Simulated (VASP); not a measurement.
# Ca16F31 (a cell with a defect) in VASP: notebook

Ca16F31 (a cell with a defect) is run at these levels: PBE; tasks: single point.

Everything below comes from runs of VASP 6.6.1. Logs are shortened: lines on timing, memory, paths and dates and some standing lists are left out, and cuts for length are marked.

## (1) The cell of the first run

The cell holds a defect, 47 atoms: a = 9.836 Å, b = 9.836 Å, c = 9.836 Å, α = 105.86°, β = 137.51°, γ = 89.39°.

## (2) Single point, PBE (atoms taken out, then relaxed in part)

File INCAR:

```
ALGO = Normal
EDIFF = 1E-7
ENCUT = 520
GGA = PE
ISIF = 2
ISMEAR = -1
LASPH = T
LCHARG = F
LREAL = Auto
LUSENCCL = F
LWAVE = F
NBANDS = 218
NELECT = 376.0
NELM = 100
PREC = Accurate
SIGMA = 0.01
```

File KPOINTS:

```
k-points
0
Gamma
  3 3 3
```

File POSCAR:

```
Ca16F31
1.0
   -5.9290983300      3.5636170700      6.9917818600
    5.9290983300     -3.5636170700      6.9917818600
    5.9290983300      3.5636170700     -6.9917818600
Ca F
16 31
Direct
    0.5724701707      0.5675517830      0.2558051852
    0.0768534873      0.0781441830      0.2568447767
    0.0617465978      0.5675517830      0.7450816123
    0.5712994063      0.0781441830      0.7512906958
    0.4247680939      0.4329060421      0.7581379481
    0.9324591192      0.9364101855      0.7539510663
    0.9308335256      0.4305721008      0.2497385752
    0.4288334091      0.9230532234      0.2442198143
    0.4252377127      0.6884889594      0.4923138726
    0.9286425320      0.1780069989      0.4966492449
    0.9461750868      0.6884889594      1.0132512466
    0.4313577540      0.1780069989      0.9993644669
    0.5643175482      0.3039810149      0.4896634667
    0.0696750837      0.8244805356      0.5048054518
    0.0752319807      0.3270577605      0.0018257797
    0.5684336582      0.8146014275     -0.0038322306
    0.2433134549      0.3318978679      0.3973573486
    0.7106142687      0.8209425960      0.3671626269
    0.6845405193      0.3318978679      0.8385844130
    0.2037799691      0.8209425960      0.8603283272
    0.7945924406      0.6817402120      0.6371477714
    0.2902144590      0.1767788209      0.6365643620
    0.2854713197      0.6757859264      0.1403146067
    0.7961347989      0.1799849309      0.1338501320
    0.3175923126      0.6377465411      0.6246582675
    0.8005340916      0.1600868137      0.6208682688
    0.7630882736      0.6377465411      0.0701542285
    0.2892185449      0.1600868137      0.1095527221
    0.7068979854      0.3431844709      0.3862864855
    0.2025494525      0.8366056883      0.3840562358
    0.2098700141      0.3532533285      0.8933833144
    0.6989612813      0.8159253991      0.8669641178
    0.0900593327      0.0361403266      0.6960809939
    0.0859861546      0.5318806712      0.1958945166
    0.5873207420      0.0330245046      0.1957037626
    0.4274687190      0.4717914162      0.3342605717
    0.9091528243      0.9605495263      0.2940829854
    0.8875308445      0.4717914162      0.7943226972
    0.4164665409      0.9605495263      0.8013967020
    0.4099731370      0.1001685654      0.4401954284
    0.9168668435      0.6101050079      0.4432381644
    0.9160584948      0.1217790538      0.9557205590
    0.4077201898      0.6110720251      0.9533518353
    0.5917169025      0.8972631722      0.5590884936
    0.0819647936      0.3897919788      0.5502010043
    0.0881746786      0.8972631722      0.0555462697
    0.5895909745      0.3897919788      0.0578271852
```

Potentials or basis: VASP PAW PBE potentials, release 64 (Ca_sv, F).

Command:

```sh
cat potpaw_PBE.64/Ca_sv/POTCAR potpaw_PBE.64/F/POTCAR > POTCAR
mpirun -np 1 vasp_std > vasp.out
```

OUTCAR:

```text
EDIFF = 1E-7
   ENCUT = 520
   GGA = PE
   ISIF = 2
   ISMEAR = -1
   LASPH = T
   LREAL = Auto
   NELECT = 376.0
   NELM = 100
   PREC = Accurate

 ion  position               nearest neighbor table
   1  0.572  0.568  0.256-  43 2.29  41 2.33  47 2.34  36 2.36  18 2.38  21 2.40  23 2.50
   2  0.077  0.078  0.257-  40 2.26  42 2.29  37 2.31  46 2.34  17 2.38  24 2.40  22 2.41
   3  0.062  0.568  0.745-  43 2.29  41 2.33  45 2.34  38 2.36  20 2.38  21 2.40  23 2.50
   4  0.571  0.078  0.751-  40 2.26  42 2.29  39 2.31  44 2.34  19 2.38  24 2.40  22 2.41
   5  0.425  0.433  0.758-  45 2.26  47 2.26  43 2.33  17 2.35  19 2.35  22 2.37  25 2.50  27 2.50

   6  0.932  0.936  0.754-  44 2.28  46 2.28  33 2.31  21 2.37  42 2.40  18 2.44  20 2.44
   7  0.931  0.431  0.250-  34 2.26  45 2.29  47 2.29  41 2.30  24 2.33
   8  0.429  0.923  0.244-  35 2.29  44 2.31  46 2.31  40 2.34  23 2.35  18 2.41  20 2.41
   9  0.425  0.688  0.492-  44 2.25  36 2.28  32 2.31  34 2.31  30 2.32  25 2.34
  10  0.929  0.178  0.497-  33 2.27  45 2.28  35 2.28  26 2.35  37 2.39  29 2.44  31 2.52
  11  0.946  0.688  0.013-  46 2.25  38 2.28  32 2.31  34 2.31  30 2.32  27 2.34
  12  0.431  0.178  0.999-  33 2.27  47 2.28  35 2.28  28 2.35  39 2.39  29 2.44  31 2.52
  13  0.564  0.304  0.490-  40 2.24  38 2.27  36 2.27  29 2.34  26 2.36  28 2.36
  14  0.070  0.824  0.505-  41 2.26  37 2.29  39 2.29  33 2.29  30 2.35
  15  0.075  0.327  0.002-  31 2.28  42 2.29  34 2.31  38 2.36  36 2.36  26 2.42  28 2.42
  16  0.568  0.815  0.996-  37 2.28  39 2.28  43 2.30  35 2.38  32 2.38  27 2.41  25 2.41
  17  0.243  0.332  0.397-   5 2.35   2 2.38
  18  0.711  0.821  0.367-   1 2.38   8 2.41   6 2.44
  19  0.685  0.332  0.839-   5 2.35   4 2.38
  20  0.204  0.821  0.860-   3 2.38   8 2.41   6 2.44
  21  0.795  0.682  0.637-   6 2.37   1 2.40   3 2.40
  22  0.290  0.177  0.637-   5 2.37   4 2.41   2 2.41
  23  0.285  0.676  0.140-   8 2.35   1 2.50   3 2.50
  24  0.796  0.180  0.134-   7 2.33   4 2.40   2 2.40
  25  0.318  0.638  0.625-   9 2.34  16 2.41   5 2.50
  26  0.801  0.160  0.621-  10 2.35  13 2.36  15 2.42
  27  0.763  0.638  0.070-  11 2.34  16 2.41   5 2.50
  28  0.289  0.160  0.110-  12 2.35  13 2.36  15 2.42
  29  0.707  0.343  0.386-  13 2.34  10 2.44  12 2.44
  30  0.203  0.837  0.384-   9 2.32  11 2.32  14 2.35
  31  0.210  0.353  0.893-  15 2.28  12 2.52  10 2.52
  32  0.699  0.816  0.867-   9 2.31  11 2.31  16 2.38
  33  0.090  0.036  0.696-  12 2.27  10 2.27  14 2.29   6 2.31
  34  0.086  0.532  0.196-   7 2.26   9 2.31  11 2.31  15 2.31
  35  0.587  0.033  0.196-  10 2.28  12 2.28   8 2.29  16 2.38
  36  0.427  0.472  0.334-  13 2.27   9 2.28   1 2.36  15 2.36
  37  0.909  0.961  0.294-  16 2.28  14 2.29   2 2.31  10 2.39
  38  0.888  0.472  0.794-  13 2.27  11 2.28   3 2.36  15 2.36
  39  0.416  0.961  0.801-  16 2.28  14 2.29   4 2.31  12 2.39
  40  0.410  0.100  0.440-  13 2.24   2 2.26   4 2.26   8 2.34
  41  0.917  0.610  0.443-  14 2.26   7 2.30   3 2.33   1 2.33
  42  0.916  0.122  0.956-   2 2.29   4 2.29  15 2.29   6 2.40
  43  0.408  0.611  0.953-   3 2.29   1 2.29  16 2.30   5 2.33
  44  0.592  0.897  0.559-   9 2.25   6 2.28   8 2.31   4 2.34
  45  0.082  0.390  0.550-   5 2.26  10 2.28   7 2.29   3 2.34
  46  0.088  0.897  0.056-  11 2.25   6 2.28   8 2.31   2 2.34
  47  0.590  0.390  0.058-   5 2.26  12 2.28   7 2.29   1 2.34

  LATTYP: Found a body centered orthorhombic cell.
 ALAT       =     7.1272341400
 B/A-ratio  =     1.6637866004
 C/A-ratio  =     1.9619902258

  Lattice vectors:

 A1 = (   5.9290983300,   3.5636170700,   6.9917818600)
 A2 = (  -5.9290983300,  -3.5636170700,   6.9917818600)
 A3 = (   5.9290983300,  -3.5636170700,  -6.9917818600)

Analysis of symmetry for initial positions (statically):
=====================================================================
 Subroutine PRICEL returns:
 Original cell was already a primitive cell.

 Routine SETGRP: Setting up the symmetry group for a
 body centered orthorhombic supercell.

 Subroutine GETGRP returns: Found  2 space group operations
 (whereof  1 operations were pure point group operations)
 out of a pool of  8 trial point group operations.

The static configuration has the point symmetry C_1 .
 The point group associated with its full space group is C_1h.

Analysis of symmetry for dynamics (positions and initial velocities):
=====================================================================
 Subroutine PRICEL returns:
 Original cell was already a primitive cell.

 Routine SETGRP: Setting up the symmetry group for a
[... 128 lines left out ...]
 KPOINTS: k-points

Automatic generation of k-mesh.
 Grid dimensions read from file:
 generate k-points for:    3    3    3

 Generating k-lattice:

  Cartesian coordinates                     Fractional coordinates (reciprocal lattice)
     0.000000000  0.046768961  0.023837510     0.333333333  0.000000000  0.000000000
[... 33 lines left out ...]
   NGXF,Y,Z  is equivalent  to a cutoff of  27.04, 27.04, 27.04 a.u.
 SYSTEM =  unknown system
   PREC   = accura    normal or accurate (medium, high low for compatibility)
   ISTART =      0    job   : 0-new  1-cont  2-samecut
   ICHARG =      2    charge: 1-file 2-atom 10-const
   ISPIN  =      1    spin polarized calculation?
   LNONCOLLINEAR =      F non collinear calculations
   LSORBIT =      F    spin-orbit coupling
   LASPH  =      T    aspherical Exc in radial PAW
   ENCUT  =  520.0 eV  38.22 Ry    6.18 a.u.  18.29 18.29 18.29*2*pi/ulx,y,z
   NELM   =    100;   NELMIN=  2; NELMDL= -5     # of ELM steps
   EDIFF  = 0.1E-06   stopping-criterion for ELM
   LREAL  =      T    real-space projection
   EDIFFG = 0.1E-05   stopping-criterion for IOM
   NSW    =      0    number of steps for IOM
   IBRION =     -1    ionic relax: 0-MD 1-quasi-New 2-CG
   NFREE  =      0    steps in history (QN), initial steepest desc. (CG)
   ISIF   =      2    stress and relaxation
   ISYM   =      2    0-nonsym 1-usesym 2-fastsym
   POTIM  = 0.5000    time-step for ionic-motion
   TEBEG  =    0.0;   TEEND  =   0.0 temperature during run
   PSTRESS=    0.0 pullay stress
   NELECT =     376.0000    total number of electrons
   NUPDOWN=      -1.0000    fix difference up-down
   EMIN   =  10.00;   EMAX   =-10.00  energy-range for DOS
   EFERMI =   0.00;   METHOD = LEGACY
   ISMEAR =    -1;   SIGMA  =   0.01  broadening in eV -4-tet -1-fermi 0-gaus
   EFERMI_NEDOS =   21; number of points for ismear=-14 and -15
   IALGO  =     38    algorithm
   IMIX   =      4    mixing-type and parameters
     AMIX     =   0.40;   BMIX     =  1.00
     AMIX_MAG =   1.60;   BMIX_MAG =  1.00
  volume/ion in A,a.u.               =      12.57        84.84
  Fermi-wavevector in a.u.,A,eV,Ry     =   1.408083  2.660891 26.976242  1.982698
  Thomas-Fermi vector in A             =   2.530277
   LORBIT       =      0    0 simple, 1 ext, 2 COOP (PROOUT), +10 PAW based schemes
   GGA     = PE    functional components
   LHFCALC =     F    Hartree Fock is set to
   AEXX    =    0.0000 exact exchange contribution
   IVDW    =     0    specifies the selected vdW correction
   LEPSILON=     F    determine dielectric tensor
   LRPA    =     F    only Hartree local field effects (RPA)
 non-spin polarized calculation
  energy-cutoff  :      520.00
  volume of cell :      590.92
 maximum number of plane-waves:     15939
 NGX is ok and might be reduce to    80
   NGX = 37   NGY = 37   NGZ = 37

 number of electron     376.0000002 magnetization

 Free energy of the ion-electron system (eV)
  ---------------------------------------------------
  ext. energy  EPLUGINS =         0.00000000
  ---------------------------------------------------
  free energy    TOTEN  =      -271.93466221 eV

  energy without entropy =     -271.93466221  energy(sigma->0) =     -271.93466221

 E-fermi :  -0.1397     XC(G=0): -10.1710

 val. band max:       -0.3675725997   @ k =   0.0000   0.0000   0.0000
 cond. band min:       6.5865757355   @ k =   0.0000   0.0000   0.0000
 fundamental gap:      6.9541483353
 Fermi energy:        -0.1396654969

 k-point     1 :       0.0000    0.0000    0.0000
  band No.  band energies     occupation
      1     -36.6155      2.00000
      2     -36.4810      2.00000
      3     -36.4631      2.00000
      4     -36.4585      2.00000
      5     -36.4487      2.00000
      6     -36.4483      2.00000
[... 2019 lines left out ...]
    199       8.4757      0.00000
    200       8.5441      0.00000
 [bands above 200 left out]

------------------------ aborting loop because EDIFF is reached ----------------------------------------

  FORCE on cell =-STRESS in cart. coord.  units (eV):
  Direction    XX          YY          ZZ          XY          YZ          ZX
  --------------------------------------------------------------------------------------
  -------------------------------------------------------------------------------------
  Total        6.3389757      6.9926248      7.0250075      0.0000000      0.0000000      1.5136539
  in kB       17.1870812     18.9593420     19.0471425      0.0000000      0.0000000      4.1040216
  external PRESSURE =      18.3978552 kB  Pullay stress =       0.0000000 kB

 VOLUME and BASIS-vectors are now :
 -----------------------------------------------------------------------------
  energy-cutoff  :      520.00
  volume of cell :      590.92
      direct lattice vectors                 reciprocal lattice vectors
    -5.929098330  3.563617070  6.991781860     0.000000000  0.140306882  0.071512529
     5.929098330 -3.563617070  6.991781860     0.084329855  0.000000000  0.071512529
     5.929098330  3.563617070 -6.991781860     0.084329855  0.140306882  0.000000000

 POSITION                                       TOTAL-FORCE (eV/Angst)
 -----------------------------------------------------------------------------------
      1.48753      0.92912      6.18225        -0.004509      0.005624     -0.024128
      1.53051      0.91070     -0.71209         0.003044     -0.006387     -0.030541
      7.41663      0.85269     -0.80953        -0.004509     -0.005624     -0.024128
      1.53051      4.43473     -0.71209         0.003044      0.006387     -0.030541
      4.54333      2.67271      0.69594        -0.005399     -0.000000      0.050386
      4.49368      2.67271      7.79527         0.005567     -0.000000      0.012795
[... 39 lines left out ...]
      5.12650     -2.68534      6.50160         0.005926     -0.000010      0.010564
     -0.84176      0.91808      6.44332         0.002725     -0.000998     -0.009398
 -----------------------------------------------------------------------------------
    total drift:                                0.003436      0.000001      0.009448

  FREE ENERGIE OF THE ION-ELECTRON SYSTEM (eV)
  ---------------------------------------------------
  free  energy   TOTEN  =      -271.9346622078 eV

  energy  without entropy=     -271.9346622078  energy(sigma->0) =     -271.93466221
```

Wall time 2.2 min (1 × NVIDIA H100 80GB with 1 thread of AMD EPYC 7R13 (Zen 3), shared host); peak memory 2.2 GiB.

What came out:

```yaml
Free_energy: -271.9347 eV
Largest_force: 0.051 eV/Å
```

Forces in eV/Å, atoms in the order of the input:
```
Ca  -0.005  0.006 -0.024
Ca   0.003 -0.006 -0.031
Ca  -0.005 -0.006 -0.024
Ca   0.003  0.006 -0.031
Ca  -0.005  0.000  0.050
Ca   0.006  0.000  0.013
Ca  -0.015  0.000  0.027
Ca   0.009  0.000  0.005
Ca  -0.009  0.010 -0.016
Ca  -0.009 -0.002  0.035
Ca  -0.009 -0.010 -0.016
Ca  -0.009  0.002  0.035
Ca   0.043  0.000 -0.014
Ca  -0.036  0.000 -0.006
Ca   0.022  0.000 -0.026
Ca  -0.012  0.000 -0.019
F   -0.013 -0.011  0.022
F   -0.001  0.004  0.014
F   -0.013  0.011  0.022
F   -0.001 -0.004  0.014
F    0.005  0.000 -0.012
F    0.014  0.000 -0.029
F   -0.009  0.000 -0.009
F    0.008  0.000 -0.023
F    0.007 -0.014 -0.019
F   -0.012  0.002 -0.019
F    0.007  0.014 -0.019
F   -0.012 -0.002 -0.019
F   -0.005  0.000  0.015
F    0.019  0.000  0.023
F   -0.015  0.000  0.026
F    0.029  0.000  0.024
F    0.006  0.000 -0.002
F    0.009  0.000  0.000
F   -0.010  0.000 -0.008
F   -0.006  0.005  0.006
F    0.004  0.003  0.011
F   -0.006 -0.005  0.006
F    0.004 -0.003  0.011
F   -0.013  0.000  0.003
F    0.004  0.000 -0.015
F   -0.002  0.000  0.013
F    0.013  0.000  0.002
F    0.006  0.000  0.011
F    0.003  0.001 -0.009
F    0.006  0.000  0.011
F    0.003 -0.001 -0.009
```

Caveat: the cell carries a net charge on a neutralising background, which shifts energy and pressure; the cell differs from its parent crystal (atoms taken out, then relaxed in part); the cell is charged against a uniform background, so pressure and absolute levels hang on convention.

## (3) Single point, PBE (atoms taken out)

File INCAR:

```
SYSTEM = Ca16F31
PREC = Accurate
ENCUT = 520
EDIFF = 1E-6
ISMEAR = -1
SIGMA = 0.01
LREAL = Auto
LASPH = .True.
NELM = 100
ALGO = Normal
ISIF = 2
LWAVE = .False.
LCHARG = .True.
GGA = PE
LELF = .True.
LVHAR = .True.
NBANDS = 218
NELECT = 376.0
LUSENCCL = .False.
```

File KPOINTS:

```
Automatic mesh
0
Gamma
  3 3 3
  0 0 0
```

File POSCAR:

```
Ca16F31
1.0
   -5.9290983300      3.5636170700      6.9917818600
    5.9290983300     -3.5636170700      6.9917818600
    5.9290983300      3.5636170700     -6.9917818600
Ca F
16 31
Direct
    0.5690703850      0.5686052250      0.2495348400
    0.0690703850      0.0686052250      0.2495348400
    0.0690703850      0.5686052250      0.7495348400
    0.5690703850      0.0686052250      0.7495348400
    0.4309296150      0.4313947750      0.7504651600
    0.9309296150      0.9313947750      0.7504651600
    0.9309296150      0.4313947750      0.2504651600
    0.4309296150      0.9313947750      0.2504651600
    0.4309296150      0.6804644550      0.4995348400
    0.9309296150      0.1804644550      0.4995348400
    0.9309296150      0.6804644550      0.9995348400
    0.4309296150      0.1804644550      0.9995348400
    0.5690703850      0.3195355450      0.5004651600
    0.0690703850      0.8195355450      0.5004651600
    0.0690703850      0.3195355450      0.0004651600
    0.5690703850      0.8195355450      0.0004651600
    0.2078685950      0.3221607100      0.3642921150
    0.7078685950      0.8221607100      0.3642921150
    0.7078685950      0.3221607100      0.8642921150
    0.2078685950      0.8221607100      0.8642921150
    0.7921314050      0.6778392900      0.6357078850
    0.2921314050      0.1778392900      0.6357078850
    0.2921314050      0.6778392900      0.1357078850
    0.7921314050      0.1778392900      0.1357078850
    0.2921314050      0.6564235200      0.6142921150
    0.7921314050      0.1564235200      0.6142921150
    0.7921314050      0.6564235200      0.1142921150
    0.2921314050      0.1564235200      0.1142921150
    0.7078685950      0.3435764800      0.3857078850
    0.2078685950      0.8435764800      0.3857078850
    0.2078685950      0.3435764800      0.8857078850
    0.7078685950      0.8435764800      0.8857078850
    0.0882404750      0.0349851050      0.6967446300
    0.0882404750      0.5349851050      0.1967446300
    0.5882404750      0.0349851050      0.1967446300
    0.4117595250      0.4650148950      0.3032553700
    0.9117595250      0.9650148950      0.3032553700
    0.9117595250      0.4650148950      0.8032553700
    0.4117595250      0.9650148950      0.8032553700
    0.4117595250      0.1085041550      0.4467446300
    0.9117595250      0.6085041550      0.4467446300
    0.9117595250      0.1085041550      0.9467446300
    0.4117595250      0.6085041550      0.9467446300
    0.5882404750      0.8914958450      0.5532553700
    0.0882404750      0.3914958450      0.5532553700
    0.0882404750      0.8914958450      0.0532553700
    0.5882404750      0.3914958450      0.0532553700
```

Potentials or basis: VASP PAW PBE potentials, release 64 (Ca_sv, F).

Command:

```sh
cat potpaw_PBE.64/Ca_sv/POTCAR potpaw_PBE.64/F/POTCAR > POTCAR
mpirun -np 1 vasp_std > vasp.out
```

Wall time 7.6 min (1 × NVIDIA H100 80GB with 1 thread of AMD EPYC 7R13 (Zen 3), shared host); peak memory 2.2 GiB.

It converged, with:

* Free energy: -270.8224 eV
* Largest force: 1.718 eV/Å

Forces in eV/Å, atoms in the order of the input:
```
Ca  -0.115 -0.072  0.281
Ca   0.030  0.021 -0.125
Ca  -0.115  0.072  0.281
Ca   0.030 -0.021 -0.125
Ca   0.467  0.000 -1.500
Ca  -0.049  0.000  0.287
Ca   0.168  0.000 -0.479
Ca  -0.128  0.000  0.173
Ca   0.483 -1.032  0.945
Ca  -0.086  0.009 -0.132
Ca   0.483  1.032  0.945
Ca  -0.086 -0.009 -0.132
Ca  -1.701  0.000 -0.245
Ca   0.460  0.000  0.030
Ca  -0.549  0.000 -0.106
Ca   0.744  0.000 -0.053
F    0.356  0.631  0.697
F   -0.066  0.011 -0.085
F    0.356 -0.631  0.697
F   -0.066 -0.011 -0.085
F    0.199  0.000 -0.684
F    0.078  0.000  0.277
F    0.055  0.000 -0.224
F   -0.026  0.000  0.163
F   -0.790  0.595  0.217
F    0.245 -0.099  0.041
F   -0.790 -0.595  0.217
F    0.245  0.099  0.041
F    0.248  0.000 -0.121
F   -0.321  0.000 -0.121
F    0.182  0.000 -0.027
F   -0.791  0.000 -0.514
F   -0.015  0.000 -0.018
F    0.053  0.000  0.100
F   -0.023  0.000 -0.015
F    0.709  0.645 -0.417
F   -0.165 -0.022  0.014
F    0.709 -0.645 -0.417
F   -0.165  0.022  0.014
F    0.170  0.000  0.189
F   -0.081  0.000  0.061
F    0.116  0.000  0.033
F   -0.234  0.000  0.115
F   -0.037  0.032 -0.336
F   -0.074  0.139  0.239
F   -0.037 -0.032 -0.336
F   -0.074 -0.139  0.239
```

Levels at points of the mesh, in eV from the Fermi level:
| k point | band 184 | band 185 | band 186 | band 187 | band 188 | band 189 | band 190 | band 191 | band 192 | band 193 |
| --- | --- | --- | --- | --- | --- | --- | --- | --- | --- | --- |
| (0.00, 0.00, 0.00) | -0.51 | -0.45 | -0.44 | -0.42 | -0.34 | 4.43 | 6.92 | 7.23 | 7.43 | 7.49 |

Caveat: the cell carries a net charge on a neutralising background, which shifts energy and pressure; the cell differs from its parent crystal (atoms taken out); the cell is charged against a uniform background, so pressure and absolute levels hang on convention.
